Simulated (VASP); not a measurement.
# AgCl (I4/mmm) in VASP: a series of runs

The runs below take AgCl through single point, with r2SCAN.

All numbers are computed with VASP 6.6.1; they aren't measurements. Logs are shortened: lines on timing, memory, paths and dates and some standing lists are left out, and cuts for length are marked.

## 1. The cell of the first run

It takes space group I4/mmm (No. 139, tetragonal). The conventional cell has a = 3.608 Å, b = 3.608 Å, c = 5.546 Å, α = 90.00°, β = 90.00°, γ = 90.00°. Within 3.4 Å of Ag (site symmetry 4/mmm) lie 6 Cl at 2.55 to 2.77 Å. Cl (site symmetry 4/mmm) has 6 Ag at 2.55 to 2.77 Å within 3.4 Å.

## 2. Single point, r2SCAN (strain -0.080 along x and y, +0.000 along z)

The input, POSCAR:

```
AgCl
1.0
    0.0000000000      2.5512980000      2.7731500000
    2.5512980000      0.0000000000      2.7731500000
    2.5512980000      2.5512980000      0.0000000000
Ag Cl
1 1
Direct
    0.5000000000      0.5000000000      0.5000000000
    0.0000000000      0.0000000000      0.0000000000
```

The input, INCAR.step1:

```
SYSTEM = AgCl
ALGO     = Normal         ! electronic algorithm
EDIFF    = 1E-5           ! SCF threshold, eV
ENCUT    = 550            ! plane-wave cutoff, eV
GGA      = PE             ! functional
GGA_COMPAT= .FALSE.      
ISMEAR   = 0              ! smearing method
LASPH    = .TRUE.         ! aspherical terms in the spheres
LCHARG   = .FALSE.        ! write CHGCAR
LREAL    = .FALSE.        ! projectors in reciprocal space
LWAVE    = .TRUE.         ! write WAVECAR
NBANDS   = 16             ! bands
NELM     = 120            ! most SCF steps
PREC     = Accurate       ! precision mode
SIGMA    = 0.05           ! smearing width, eV
```

The input, INCAR.step2:

```
SYSTEM = AgCl
ALGO     = Normal         ! electronic algorithm
EDIFF    = 1E-6           ! SCF threshold, eV
ENCUT    = 550            ! plane-wave cutoff, eV
GGA_COMPAT= .FALSE.      
ISIF     = 2              ! what is computed and relaxed
ISMEAR   = 0              ! smearing method
ISTART   = 1            
LASPH    = .TRUE.         ! aspherical terms in the spheres
LCHARG   = .FALSE.        ! write CHGCAR
LMIXTAU  = .TRUE.       
LREAL    = .FALSE.        ! projectors in reciprocal space
LWAVE    = .FALSE.        ! write WAVECAR
METAGGA  = R2SCAN         ! meta-GGA
NBANDS   = 16             ! bands
NELM     = 120            ! most SCF steps
PREC     = Accurate       ! precision mode
SIGMA    = 0.05           ! smearing width, eV
```

The input, KPOINTS:

```
k-points
0
G
  8 8 8
  0 0 0
```

Potentials or basis: VASP PAW PBE potentials, release 64 (Ag, Cl).

Launch:

```console
> cat potpaw_PBE.64/Ag/POTCAR potpaw_PBE.64/Cl/POTCAR > POTCAR
> cp INCAR.step1 INCAR
> mpirun -np 1 vasp_std > vasp.out
> cp INCAR.step2 INCAR
> mpirun -np 1 vasp_std > vasp.out
```

OUTCAR:

```text
SYSTEM = AgCl
   EDIFF = 1E-6
   ENCUT = 550
   ISIF = 2
   ISMEAR = 0
   ISTART = 1
   LASPH = .TRUE.
   LREAL = .FALSE.
   METAGGA = R2SCAN
   NELM = 120
   PREC = Accurate

 ion  position               nearest neighbor table
   1  0.500  0.500  0.500-   2 2.55   2 2.55   2 2.55   2 2.55   2 2.77   2 2.77
   2  0.000  0.000  0.000-   1 2.55   1 2.55   1 2.55   1 2.55   1 2.77   1 2.77

  LATTYP: Found a body centered tetragonal cell.
 ALAT       =     3.6080802333
 C/A-ratio  =     1.5371886548

  Lattice vectors:

 A1 = (  -2.5512980000,   0.0000000000,   2.7731500000)
 A2 = (   2.5512980000,   0.0000000000,   2.7731500000)
 A3 = (   0.0000000000,   2.5512980000,  -2.7731500000)

Analysis of symmetry for initial positions (statically):
=====================================================================
 Subroutine PRICEL returns:
 Original cell was already a primitive cell.

 Routine SETGRP: Setting up the symmetry group for a
 body centered tetragonal supercell.

 Subroutine GETGRP returns: Found 16 space group operations
 (whereof 16 operations were pure point group operations)
 out of a pool of 16 trial point group operations.

The static configuration has the point symmetry D_4h.

Analysis of symmetry for dynamics (positions and initial velocities):
=====================================================================
 Subroutine PRICEL returns:
 Original cell was already a primitive cell.

 Routine SETGRP: Setting up the symmetry group for a
 body centered tetragonal supercell.

 Subroutine GETGRP returns: Found 16 space group operations
 (whereof 16 operations were pure point group operations)
 out of a pool of 16 trial point group operations.

The dynamic configuration has the point symmetry D_4h.

 Subroutine INISYM returns: Found 16 space group operations
 (whereof 16 operations are pure point group operations),
 and found     1 'primitive' translations

----------------------------------------------------------------------------------------

                                     Primitive cell

  volume of cell :      36.1015

  direct lattice vectors                    reciprocal lattice vectors
     0.000000000  2.551298000  2.773150000    -0.195978674  0.195978674  0.180300380
     2.551298000  0.000000000  2.773150000     0.195978674 -0.195978674  0.180300380
     2.551298000  2.551298000  0.000000000     0.195978674  0.195978674 -0.180300380

  length of vectors
     3.768220058  3.768220058  3.608080233     0.330641057  0.330641057  0.330641057

[... 81 lines left out ...]
   LREAL  =      F    real-space projection
   EDIFFG = 0.1E-04   stopping-criterion for IOM
   NSW    =      0    number of steps for IOM
   IBRION =     -1    ionic relax: 0-MD 1-quasi-New 2-CG
   NFREE  =      0    steps in history (QN), initial steepest desc. (CG)
   ISIF   =      2    stress and relaxation
   ISYM   =      2    0-nonsym 1-usesym 2-fastsym
   POTIM  = 0.5000    time-step for ionic-motion
   TEBEG  =    0.0;   TEEND  =   0.0 temperature during run
   PSTRESS=    0.0 pullay stress
   NELECT =      18.0000    total number of electrons
   NUPDOWN=      -1.0000    fix difference up-down
   EMIN   =  10.00;   EMAX   =-10.00  energy-range for DOS
   EFERMI =   0.00;   METHOD = LEGACY
   ISMEAR =     0;   SIGMA  =   0.05  broadening in eV -4-tet -1-fermi 0-gaus
   EFERMI_NEDOS =   21; number of points for ismear=-14 and -15
   IALGO  =     38    algorithm
   IMIX   =      4    mixing-type and parameters
     AMIX     =   0.40;   BMIX     =  1.00
     AMIX_MAG =   1.60;   BMIX_MAG =  1.00
  volume/ion in A,a.u.               =      18.05       121.81
  Fermi-wavevector in a.u.,A,eV,Ry     =   1.298147  2.453141 22.928330  1.685185
  Thomas-Fermi vector in A             =   2.429494
   LORBIT       =      0    0 simple, 1 ext, 2 COOP (PROOUT), +10 PAW based schemes
   METAGGA = R2SCAN    functional components
   LHFCALC =     F    Hartree Fock is set to
   AEXX    =    0.0000 exact exchange contribution
   IVDW    =     0    specifies the selected vdW correction
   LEPSILON=     F    determine dielectric tensor
   LRPA    =     F    only Hartree local field effects (RPA)
 non-spin polarized calculation
 Gauss-broadening in eV      SIGMA  =   0.05
  energy-cutoff  :      550.00
  volume of cell :       36.10
 maximum number of plane-waves:      1079
 NGX is ok and might be reduce to    30

 number of electron      17.9999999 magnetization

 Free energy of the ion-electron system (eV)
  ---------------------------------------------------
  ext. energy  EPLUGINS =         0.00000000
  ---------------------------------------------------
  free energy    TOTEN  =       -28.36638724 eV

  energy without entropy =      -28.36638724  energy(sigma->0) =      -28.36638724

 E-fermi :   6.5678     XC(G=0): -11.4571

 val. band max:        6.2600539255   @ k =   0.5000   0.0000   0.0000
 cond. band min:       7.4436522603   @ k =   0.0000   0.0000   0.0000
 fundamental gap:      1.1835983348
 Fermi energy:         6.5678389873

 k-point     1 :       0.0000    0.0000    0.0000
  band No.  band energies     occupation
      1     -11.2526      2.00000
      2       2.4049      2.00000
      3       2.5676      2.00000
      4       2.5676      2.00000
      5       2.6350      2.00000
      6       2.6482      2.00000
[... 433 lines left out ...]
      3       0.4669      2.00000
      4       0.8973      2.00000
      5       2.8627      2.00000
      6       3.1050      2.00000
[... 8 lines left out ...]
     15      20.3240      0.00000
     16      21.4938      0.00000

 [... further k-points ...]

------------------------ aborting loop because EDIFF is reached ----------------------------------------

  FORCE on cell =-STRESS in cart. coord.  units (eV):
  Direction    XX          YY          ZZ          XY          YZ          ZX
  --------------------------------------------------------------------------------------
  -------------------------------------------------------------------------------------
  Total        3.8221997      3.8221997      1.8423013      0.0000000      0.0000000      0.0000000
  in kB      169.6282645    169.6282645     81.7608696      0.0000000      0.0000000      0.0000000
  external PRESSURE =     140.3391329 kB  Pullay stress =       0.0000000 kB

 VOLUME and BASIS-vectors are now :
 -----------------------------------------------------------------------------
  energy-cutoff  :      550.00
  volume of cell :       36.10
      direct lattice vectors                 reciprocal lattice vectors
     0.000000000  2.551298000  2.773150000    -0.195978674  0.195978674  0.180300380
     2.551298000  0.000000000  2.773150000     0.195978674 -0.195978674  0.180300380
     2.551298000  2.551298000  0.000000000     0.195978674  0.195978674 -0.180300380

 POSITION                                       TOTAL-FORCE (eV/Angst)
 -----------------------------------------------------------------------------------
      2.55130      2.55130      2.77315         0.000000      0.000000      0.000000
      0.00000      0.00000      0.00000         0.000000     -0.000000     -0.000000
 -----------------------------------------------------------------------------------
    total drift:                                0.000000      0.000000      0.000000

  FREE ENERGIE OF THE ION-ELECTRON SYSTEM (eV)
  ---------------------------------------------------
  free  energy   TOTEN  =       -28.3663872391 eV

  energy  without entropy=      -28.3663872391  energy(sigma->0) =      -28.36638724
```

OUTCAR.step1:

```text
SYSTEM = AgCl
   EDIFF = 1E-5
   ENCUT = 550
   GGA = PE
   ISMEAR = 0
   LASPH = .TRUE.
   LREAL = .FALSE.
[... 678 lines left out ...]
      2.55130      2.55130      2.77315         0.000000      0.000000      0.000000
      0.00000      0.00000      0.00000         0.000000      0.000000     -0.000000
 -----------------------------------------------------------------------------------
    total drift:                                0.000000      0.000000      0.000000

  FREE ENERGIE OF THE ION-ELECTRON SYSTEM (eV)
  ---------------------------------------------------
  free  energy   TOTEN  =        -5.0602106231 eV

  energy  without entropy=       -5.0602106231  energy(sigma->0) =       -5.06021062
```

OSZICAR.step1:

```text
N       E                     dE             d eps       ncg     rms          rms(c)
DAV:   1     0.976646722467E+02    0.97665E+02   -0.91780E+03  1888   0.109E+03
DAV:   2    -0.224291600635E+01   -0.99908E+02   -0.92073E+02  2400   0.231E+02
DAV:   3    -0.522484964474E+01   -0.29819E+01   -0.29760E+01  2336   0.409E+01
DAV:   4    -0.523823248557E+01   -0.13383E-01   -0.13382E-01  2360   0.314E+00
DAV:   5    -0.523836529506E+01   -0.13281E-03   -0.13281E-03  2400   0.309E-01    0.102E+01
DAV:   6    -0.506691228245E+01    0.17145E+00   -0.24508E-01  2376   0.691E+00    0.650E+00
DAV:   7    -0.506135240313E+01    0.55599E-02   -0.10715E-01  2288   0.220E+00    0.242E+00
DAV:   8    -0.506019923425E+01    0.11532E-02   -0.38468E-03  2240   0.675E-01    0.338E-01
DAV:   9    -0.506017197741E+01    0.27257E-04   -0.82916E-04  2272   0.263E-01    0.378E-02
DAV:  10    -0.506020425119E+01   -0.32274E-04   -0.28106E-05  2360   0.553E-02    0.148E-02
DAV:  11    -0.506021062312E+01   -0.63719E-05   -0.67748E-06  1688   0.218E-02
   1 F= -.50602106E+01 E0= -.50602106E+01  d E =-.111162E-12
```

Wall time 85 s (1 thread of Intel Xeon 6975P-C (Granite Rapids), shared host); peak memory 0.18 GiB.

Results:

```yaml
Free_energy: -28.3664 eV
Pressure: 14.0 GPa
Band_gap_on_the_k_mesh: 1.18 eV (least direct gap 3.80 eV)
```

Caveat: the cell differs from its parent crystal (strain -0.080 along x and y, +0.000 along z); the stress differs along the axes, from 8 to 17 GPa; the PAW data sets were made with another functional, which shifts forces and pressure a little.

## 3. Single point, r2SCAN (strain -0.040 along x and y, -0.080 along z)

The input, POSCAR:

```
AgCl
1.0
    0.0000000000      2.6622240000      2.5512980000
    2.6622240000      0.0000000000      2.5512980000
    2.6622240000      2.6622240000      0.0000000000
Ag Cl
1 1
Direct
    0.5000000000      0.5000000000      0.5000000000
    0.0000000000      0.0000000000      0.0000000000
```

The input, INCAR.step1:

```
SYSTEM = AgCl
  ALGO = Normal
  EDIFF = 1E-5
  ENCUT = 550
  GGA = PE
  GGA_COMPAT = .False.
  ISMEAR = 0
  LASPH = .True.
  LCHARG = .False.
  LREAL = .False.
  LWAVE = .True.
  NBANDS = 16
  NELM = 120
  PREC = Accurate
  SIGMA = 0.05
```

The input, INCAR.step2:

```
SYSTEM = AgCl
  ALGO = Normal
  EDIFF = 1E-6
  ENCUT = 550
  GGA_COMPAT = .False.
  ISIF = 2
  ISMEAR = 0
  ISTART = 1
  LASPH = .True.
  LCHARG = .False.
  LMIXTAU = .True.
  LREAL = .False.
  LWAVE = .False.
  METAGGA = R2SCAN
  NBANDS = 16
  NELM = 120
  PREC = Accurate
  SIGMA = 0.05
```

The input, KPOINTS:

```
k-points
0
Gamma
  8 8 8
  0 0 0
```

Potentials or basis: VASP PAW PBE potentials, release 64 (Ag, Cl).

Launch:

```console
> cat potpaw_PBE.64/Ag/POTCAR potpaw_PBE.64/Cl/POTCAR > POTCAR
> cp INCAR.step1 INCAR
> mpirun -np 1 vasp_std > vasp.out
> cp INCAR.step2 INCAR
> mpirun -np 1 vasp_std > vasp.out
```

OUTCAR:

```text
SYSTEM = AgCl
   EDIFF = 1E-6
   ENCUT = 550
   ISIF = 2
   ISMEAR = 0
   ISTART = 1
   LASPH = .True.
   LREAL = .False.
   METAGGA = R2SCAN
   NELM = 120
   PREC = Accurate

 ion  position               nearest neighbor table
   1  0.500  0.500  0.500-   2 2.55   2 2.55   2 2.66   2 2.66   2 2.66   2 2.66
   2  0.000  0.000  0.000-   1 2.55   1 2.55   1 2.66   1 2.66   1 2.66   1 2.66

  LATTYP: Found a body centered tetragonal cell.
 ALAT       =     3.7649532869
 C/A-ratio  =     1.3552879973

  Lattice vectors:

 A1 = (   0.0000000000,  -2.6622240000,  -2.5512980000)
 A2 = (   0.0000000000,   2.6622240000,  -2.5512980000)
 A3 = (   2.6622240000,   0.0000000000,   2.5512980000)

Analysis of symmetry for initial positions (statically):
=====================================================================
 Subroutine PRICEL returns:
 Original cell was already a primitive cell.

 Routine SETGRP: Setting up the symmetry group for a
 body centered tetragonal supercell.

 Subroutine GETGRP returns: Found 16 space group operations
 (whereof 16 operations were pure point group operations)
 out of a pool of 16 trial point group operations.

The static configuration has the point symmetry D_4h.

[... 162 lines left out ...]
 val. band max:        6.0292035989   @ k =   0.5000   0.0000   0.0000
 cond. band min:       7.3668419456   @ k =   0.0000   0.0000   0.0000
 fundamental gap:      1.3376383467
 Fermi energy:         6.2638176966

 k-point     1 :       0.0000    0.0000    0.0000
  band No.  band energies     occupation
      1     -11.2365      2.00000
      2       2.5409      2.00000
      3       2.5544      2.00000
      4       2.5544      2.00000
      5       2.6437      2.00000
      6       2.6670      2.00000
[... 433 lines left out ...]
      3       0.5642      2.00000
      4       0.8186      2.00000
      5       2.8476      2.00000
      6       3.0928      2.00000
[... 8 lines left out ...]
     15      20.3243      0.00000
     16      21.1292      0.00000

 [... further k-points ...]

------------------------ aborting loop because EDIFF is reached ----------------------------------------

  FORCE on cell =-STRESS in cart. coord.  units (eV):
  Direction    XX          YY          ZZ          XY          YZ          ZX
  --------------------------------------------------------------------------------------
  -------------------------------------------------------------------------------------
  Total        2.5961542      2.5961542      3.5969933      0.0000000      0.0000000     -0.0000000
  in kB      115.0166460    115.0166460    159.3565219      0.0000000      0.0000000     -0.0000000
  external PRESSURE =     129.7966046 kB  Pullay stress =       0.0000000 kB

 VOLUME and BASIS-vectors are now :
 -----------------------------------------------------------------------------
  energy-cutoff  :      550.00
  volume of cell :       36.16
      direct lattice vectors                 reciprocal lattice vectors
     0.000000000  2.662224000  2.551298000    -0.187812896  0.187812896  0.195978674
     2.662224000  0.000000000  2.551298000     0.187812896 -0.187812896  0.195978674
     2.662224000  2.662224000  0.000000000     0.187812896  0.187812896 -0.195978674

 POSITION                                       TOTAL-FORCE (eV/Angst)
 -----------------------------------------------------------------------------------
      2.66222      2.66222      2.55130         0.000000      0.000000     -0.000000
      0.00000      0.00000      0.00000        -0.000000     -0.000000      0.000000
 -----------------------------------------------------------------------------------
    total drift:                                0.000000      0.000000      0.000000

  FREE ENERGIE OF THE ION-ELECTRON SYSTEM (eV)
  ---------------------------------------------------
  free  energy   TOTEN  =       -28.4116074298 eV

  energy  without entropy=      -28.4116074298  energy(sigma->0) =      -28.41160743
```

OUTCAR.step1:

```text
SYSTEM = AgCl
   EDIFF = 1E-5
   ENCUT = 550
   GGA = PE
   ISMEAR = 0
   LASPH = .True.
   LREAL = .False.
[... 677 lines left out ...]
      2.66222      2.66222      2.55130        -0.000000     -0.000000      0.000000
      0.00000      0.00000      0.00000         0.000000      0.000000      0.000000
 -----------------------------------------------------------------------------------
    total drift:                                0.000000      0.000000      0.000000

  FREE ENERGIE OF THE ION-ELECTRON SYSTEM (eV)
  ---------------------------------------------------
  free  energy   TOTEN  =        -5.1034232012 eV

  energy  without entropy=       -5.1034232012  energy(sigma->0) =       -5.10342320
```

OSZICAR.step1:

```text
N       E                     dE             d eps       ncg     rms          rms(c)
DAV:   1     0.968533523911E+02    0.96853E+02   -0.92135E+03  1888   0.109E+03
DAV:   2    -0.229961748653E+01   -0.99153E+02   -0.90754E+02  2352   0.232E+02
DAV:   3    -0.526342267550E+01   -0.29638E+01   -0.29569E+01  2336   0.409E+01
DAV:   4    -0.527677995165E+01   -0.13357E-01   -0.13356E-01  2352   0.316E+00
DAV:   5    -0.527690788338E+01   -0.12793E-03   -0.12793E-03  2384   0.306E-01    0.990E+00
DAV:   6    -0.510975323891E+01    0.16715E+00   -0.23713E-01  2384   0.676E+00    0.631E+00
DAV:   7    -0.510450649141E+01    0.52467E-02   -0.10411E-01  2264   0.216E+00    0.236E+00
DAV:   8    -0.510340156957E+01    0.11049E-02   -0.38030E-03  2200   0.669E-01    0.340E-01
DAV:   9    -0.510338516354E+01    0.16406E-04   -0.79059E-04  2312   0.261E-01    0.364E-02
DAV:  10    -0.510341665636E+01   -0.31493E-04   -0.27011E-05  2360   0.540E-02    0.141E-02
DAV:  11    -0.510342320122E+01   -0.65449E-05   -0.69079E-06  1712   0.216E-02
   1 F= -.51034232E+01 E0= -.51034232E+01  d E =-.383539E-14
```

It took 81 s on 1 thread of Intel Xeon 6975P-C (Granite Rapids), shared host; peak memory 0.19 GiB.

Results:

```yaml
Free_energy: -28.4116 eV
Pressure: 13.0 GPa
Band_gap_on_the_k_mesh: 1.34 eV (least direct gap 4.04 eV)
```

Levels at points of the mesh, in eV from the valence-band top:
```csv
k point,band 6,band 7,band 8,band 9,band 10,band 11,band 12,band 13
"(0.00, 0.00, 0.00)",-3.36,-3.33,-3.33,-3.33,1.34,11.08,11.08,11.15
"(0.50, 0.00, 0.00)",-2.86,-2.44,-0.34,0.00,4.04,7.46,8.00,8.07
"(0.50, 0.50, 0.00)",-3.04,-2.72,-2.72,-2.42,2.37,7.75,9.98,12.94
"(0.50, 0.00, 0.50)",-3.13,-2.73,-2.69,-2.45,2.48,8.08,9.58,12.82
```

Caveat: the cell differs from its parent crystal (strain -0.040 along x and y, -0.080 along z); the cell stands under pressure; the PAW data sets were made with another functional, which shifts forces and pressure a little. A k mesh can miss the band edges.
